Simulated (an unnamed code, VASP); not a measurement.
Two plane-wave programs on BPd3

```xyz
4
Lattice="3.6756 0.0000 0.0000 0.0000 3.6756 0.0000 0.0000 0.0000 3.6756" Properties=species:S:1:pos:R:3 pbc="T T T"
Pd    0.0000    1.8378    1.8378
Pd    1.8378    0.0000    1.8378
Pd    1.8378    1.8378    0.0000
B     0.0000    0.0000    0.0000
```

Alike in both runs: task single point; functional r2SCAN; k mesh 9 × 9 × 9; occupations gaussian, width 0.106 eV; no spin polarisation.

|  | VASP | unnamed code |
| --- | --- | --- |
| version | VASP 6.6.1 | unnamed code |
| potentials or method | VASP PAW PBE potentials, release 64 (Pd, B) | PAW plane waves |
| plane-wave cutoff (eV) | 550 | 500 |
| valence electrons in the cell | 33 | 57 |

```csv
,VASP,unnamed code,unnamed code less VASP
pressure (GPa),13.7,12.8,-0.91
```

VASP's potentials were made for PBE, not for r2SCAN. VASP's potentials hold 33 valence electrons a cell and the unnamed code's 57, so a difference there can come from the potentials and not from the codes.
